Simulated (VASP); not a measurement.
Here is a VASP 6.6.1 calculation.

INCAR

```
SYSTEM = CdS
PREC     = Accurate       ! precision mode
ENCUT    = 600            ! plane-wave cutoff, eV
EDIFF    = 1E-8           ! SCF threshold, eV
ISMEAR   = 0              ! smearing method
SIGMA    = 0.01           ! smearing width, eV
LREAL    = .FALSE.        ! projectors in reciprocal space
LASPH    = .TRUE.         ! aspherical terms in the spheres
NELM     = 80             ! most SCF steps
ALGO     = Normal         ! electronic algorithm
ISIF     = 3              ! what is computed and relaxed
LWAVE    = .FALSE.        ! write WAVECAR
LCHARG   = .FALSE.        ! write CHGCAR
GGA      = CA             ! functional
NBANDS   = 16             ! bands
IBRION   = 6              ! ionic algorithm
NFREE    = 2            
POTIM    = 0.015          ! step
NSW      = 1              ! ionic steps
```

Contents of KPOINTS:

```
regular mesh
0
G
  8 8 8
  0 0 0
```

File POSCAR:

```
CdS
1.0
    0.0000000000      2.8513924416      2.8513924416
    2.8513924416      0.0000000000      2.8513924416
    2.8513924416      2.8513924416      0.0000000000
Cd S
1 1
Direct
    0.0000000000      0.0000000000      0.0000000000
    0.7500000000      0.7500000000      0.7500000000
```

Potentials or basis: VASP PAW LDA potentials, release 64 (Cd, S).

The run is started by

```bash
$ cat potpaw_LDA.64/Cd/POTCAR potpaw_LDA.64/S/POTCAR > POTCAR
$ mpirun -np 1 vasp_std > vasp.out
```

Problem. Predict the elastic constants C11, C12, C44.

Solution. 91, 74, 25 GPa.

Problem. Estimate the Voigt bulk modulus.

Solution. 80 GPa.

Problem. Estimate the highest phonon frequency at Γ, LO-TO splitting left out.

Solution. 261 cm⁻¹.

Phonon frequencies in cm⁻¹ (negative: imaginary):
| q point | frequencies |
| --- | --- |
| (0.000, 0.000, 0.000) | 0 0 0 261 261 261 |

Note on the elastic constants: the cell is under a pressure of 2.6 GPa, the mean of the first three numbers on OUTCAR's first "in kB" line. With IBRION = 6, VASP's tables follow a convention in which the nine constants of the upper-left block (C11, C12, …, C33) lack the cell's pressure, while stability, moduli and sound speeds follow from the slopes of stress against strain, which include it. So 2.6 GPa was added to those nine, and the others, such as C44, are unchanged. That makes C11 91 GPa in place of 89, and the Voigt bulk modulus 80 GPa in place of 77.

Caveat: the cell is under stress, which shifts elastic constants.

Time and hardware: the LDA elastic-constant run behind this (2 atoms in its input) took 11 min (wall time) on one MPI rank of AMD EPYC 9755. The host was shared with other jobs.
